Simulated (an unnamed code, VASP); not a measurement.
Sr8Ti8HO24: VASP beside the unnamed code

```
Sr Ti O H
1.0
     7.81056    0.00000    0.00000
     0.00000    7.81056    0.00000
     0.00000    0.00000    7.81056
Sr Ti O H
8 8 24 1
Direct
  0.25256 0.25213 0.25174
  0.25549 0.24402 0.75181
  0.26547 0.75767 0.25173
  0.26069 0.75636 0.75205
  0.74025 0.24828 0.25195
  0.74213 0.24338 0.75186
  0.72900 0.76098 0.25179
  0.74054 0.75205 0.75216
  0.99811 0.99135 0.00550
  0.99806 0.99116 0.49859
  0.99884 0.49294 0.98541
  0.99896 0.49312 0.51877
  0.49807 0.00376 0.00133
  0.49797 0.00369 0.50220
  0.49820 0.50140 0.00079
  0.49813 0.50144 0.50264
  0.24717 0.99931 0.99757
  0.24721 0.99854 0.50575
  0.24636 0.50433 0.01440
  0.24627 0.50543 0.48929
  0.74880 0.00455 0.00629
  0.74881 0.00542 0.49701
  0.75016 0.50026 0.98372
  0.75030 0.49964 0.52004
  0.00094 0.25516 0.96840
  0.00172 0.25541 0.53500
  0.99508 0.75001 0.04900
  0.99435 0.74988 0.45445
  0.49610 0.25210 0.00985
  0.49536 0.25215 0.49352
  0.50037 0.75262 0.99392
  0.50124 0.75270 0.50930
  0.00212 0.04074 0.25156
  0.99382 0.96621 0.75148
  0.98380 0.47236 0.25187
  0.01305 0.54638 0.75203
  0.49406 0.99579 0.25162
  0.50187 0.01047 0.75166
  0.51241 0.51009 0.25171
  0.48331 0.49374 0.75170
  0.99190 0.59837 0.25260
```

Alike in both runs: task single point; functional PBE; k mesh 2 × 2 × 2; occupations gaussian, width 0.05 eV; collinear spin.

```csv
,VASP,unnamed code
version,VASP 6.6.1,unnamed code
potentials or method,"VASP PAW PBE potentials, release 64 (Sr_sv, Ti_sv, O, H)","scalar-relativistic, plane waves, PAW"
plane-wave cutoff (eV),520,420
valence electrons in the cell,321,321
```

```tsv
	VASP	unnamed code	unnamed code less VASP
gap on the k mesh at the Fermi level (eV)	none	none	-
rms of the force components (eV/Å)	0.021	0.020	-0.0002
net moment per atom (μB)	0.00	0.02	+0.022
size of the moment on the site where the two differ most (μB)	0.00	0.11	+0.106
```

Site moments also hang on the region over which each program counts them. Atom by atom the forces differ by 0.017 eV/Å (rms over components). A gap of «none» marks a metal or a gap that the smearing closes. The unnamed code's warnings: moment headroom below auto, stability check not made.

The k mesh is coarse, so the values compare programs but aren't converged.

Time and hardware:

|  | VASP | unnamed code |
| --- | --- | --- |
| wall time | not given | 231 s |
| run on | 1 MPI rank | 4 threads |
| processor | AMD EPYC 7R13 (Zen 3) | Arm Neoverse N1 |
| GPUs | 1 NVIDIA H100 GPU | none |
| launch command | `mpirun -np 1 vasp_std > vasp.out` | `dft run input.yaml --threads 4 --pin off --max-ram 10240MiB --backend cpu --events-out ev --progress --plain --runs-dir out` |

Each time is that of a single run on a shared host, so it is rough. A time includes anything else that the run computed. The unnamed code was a development build.
